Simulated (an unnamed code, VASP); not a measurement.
# One calculation of ZnSe, two programs

Contents of POSCAR:

```
ZnSe
1.0
    0.0459910724      2.8367203855      2.8367203855
    2.8367203855      0.0459910724      2.8367203855
    2.8367203855      2.8367203855      0.0459910724
Zn Se
1 1
Direct
    0.0014153790      0.0014153790      0.0014153790
    0.2485846210      0.2485846210      0.2485846210
```

The input INCAR.step1:

```
PREC = Accurate
ENCUT = 550
ISMEAR = 0
SIGMA = 0.01
LREAL = False
LASPH = True
NELM = 200
MAGMOM = 0 0 0 0 0 0
LSORBIT = True
GGA_COMPAT = False
NBANDS = 30
GGA = PE
ALGO = Normal
EDIFF = 1E-5
LWAVE = True
LCHARG = False
```

INCAR.step2

```
PREC = Accurate
ENCUT = 550
EDIFF = 1E-6
ISMEAR = 0
SIGMA = 0.01
LREAL = False
LASPH = True
NELM = 200
ALGO = Normal
ISIF = 2
LWAVE = False
LCHARG = False
MAGMOM = 0 0 0 0 0 0
LORBIT = 11
LSORBIT = True
GGA_COMPAT = False
LORBMOM = True
METAGGA = R2SCAN
LMIXTAU = True
NBANDS = 30
ISTART = 1
```

Contents of KPOINTS:

```
regular mesh
0
Gamma
  9 9 9
```

Input for the unnamed code:

```yaml
crystal:
  lattice:
    - [0.0459910724, 2.8367203855, 2.8367203855]
    - [2.8367203855, 0.0459910724, 2.8367203855]
    - [2.8367203855, 2.8367203855, 0.0459910724]
  atoms:
    - { symbol: Zn, position: [0.001415379, 0.001415379, 0.001415379] }
    - { symbol: Se, position: [0.248584621, 0.248584621, 0.248584621] }
basis:
  ecutwfc: 500
kpoints:
  mp_grid: { grid: [9, 9, 9] }
  band_path:
    path:
      - [0.0, 0.0, 0.0]
      - [0.0, 0.0, 0.0]
      - [0.0, 0.0, 0.0]
      - [0.0, 0.0, 0.0]
      - [0.0, 0.0, 0.0]
      - [0.0, 0.0, 0.0]
      - [0.0, 0.0, 0.0]
      - [0.0, 0.0, 0.0]
      - [0.0, 0.0, 0.0]
      - [0.0, 0.0, 0.0]
      - [0.0, 0.0, 0.0]
      - [0.0, 0.0, 0.0]
      - [0.0, 0.0, 0.0]
      - [0.0, 0.0, 0.0]
      - [0.0, 0.0, 0.0]
      - [0.0, 0.0, 0.0]
      - [0.0, 0.0, 0.0]
      - [0.0, 0.0, 0.0]
      - [0.0, 0.0, 0.0]
      - [0.0, 0.0, 0.0]
      - [0.0, 0.0, 0.0]
      - [0.0, 0.0, 0.0]
      - [0.0, 0.0, 0.0]
      - [0.0, 0.0, 0.0]
      - [0.0, 0.0, 0.0]
      - [0.0, 0.0, 0.0]
      - [0.3, 0.3, 0.0]
      - [0.3166666667, 0.3166666667, 0.0]
      - [0.3333333333, 0.3333333333, 0.0]
      - [0.35, 0.35, 0.0]
      - [0.3666666667, 0.3666666667, 0.0]
      - [0.3833333333, 0.3833333333, 0.0]
      - [0.4, 0.4, 0.0]
      - [0.4166666667, 0.4166666667, 0.0]
      - [0.4333333333, 0.4333333333, 0.0]
      - [0.45, 0.45, 0.0]
      - [0.4666666667, 0.4666666667, 0.0]
      - [0.4833333333, 0.4833333333, 0.0]
      - [0.5, 0.5, 0.0]
      - [0.0, 0.3, 0.3]
      - [0.0, 0.3166666667, 0.3166666667]
      - [0.0, 0.3333333333, 0.3333333333]
      - [0.0, 0.35, 0.35]
      - [0.0, 0.3666666667, 0.3666666667]
      - [0.0, 0.3833333333, 0.3833333333]
      - [0.0, 0.4, 0.4]
      - [0.0, 0.4166666667, 0.4166666667]
      - [0.0, 0.4333333333, 0.4333333333]
      - [0.0, 0.45, 0.45]
      - [0.0, 0.4666666667, 0.4666666667]
      - [0.0, 0.4833333333, 0.4833333333]
      - [0.0, 0.5, 0.5]
      - [0.5, 0.5, 0.5]
      - [0.5, 0.5, 0.5]
      - [0.5, 0.5, 0.5]
      - [0.5, 0.5, 0.5]
      - [0.5, 0.5, 0.5]
      - [0.5, 0.5, 0.5]
      - [0.5, 0.5, 0.5]
      - [0.5, 0.5, 0.5]
      - [0.5, 0.5, 0.5]
      - [0.5, 0.5, 0.5]
      - [0.5, 0.5, 0.5]
      - [0.5, 0.5, 0.5]
      - [0.5, 0.5, 0.5]
      - [0.0, 0.0, 0.5]
      - [0.0, 0.0, 0.5]
      - [0.0, 0.0, 0.5]
      - [0.0, 0.0, 0.5]
      - [0.0, 0.0, 0.5]
      - [0.0, 0.0, 0.5]
      - [0.0, 0.0, 0.5]
      - [0.0, 0.0, 0.5]
      - [0.0, 0.0, 0.5]
      - [0.0, 0.0, 0.5]
      - [0.0, 0.0, 0.5]
      - [0.0, 0.0, 0.5]
      - [0.0, 0.0, 0.5]
    npoints: 1
hamiltonian:
  xc: r2scan
  pseudopotentials: { kind: paw_fr, paw: { folder: soft_1 } }
scf:
  occupations: { method: fixed }
  n_extra_bands: 10
output:
  eigenvalues: true
magnetization:
  noncollinear: true
  spin_orbit: true
```

Alike in both runs: task single point; functional r2SCAN; k mesh 9 × 9 × 9; non-collinear spin, spin-orbit coupling.

|  | VASP | unnamed code |
| --- | --- | --- |
| version | VASP 6.6.1 | unnamed code |
| potentials or method | VASP PAW PBE potentials, release 64 (Zn, Se), cutoff 550 eV | plane waves, PAW |
| occupations | gaussian, width 0.01 eV | fixed |
| valence electrons in the cell | 18 | 28 |

|  | VASP | unnamed code | unnamed code less VASP |
| --- | --- | --- | --- |
| net moment per atom (μB) | 0.00 | 0.00 | 0.000 |

VASP's potentials were made for PBE, not for r2SCAN. VASP's potentials hold 18 valence electrons a cell and the unnamed code's 28, so a difference there can come from the potentials and not from the codes.

How long it took:

- unnamed code: 30 s of wall time on 4 threads of an Arm Neoverse V2, started by `dft run input.yaml --threads 4 --pin off --max-ram 10240MiB --backend cpu --events-out ev --progress --plain --runs-dir out`.

Each time is that of a single run on a shared host, so it is rough. A run may also have computed things that aren't shown. The unnamed code was a development build. These times show the scale of the cost.
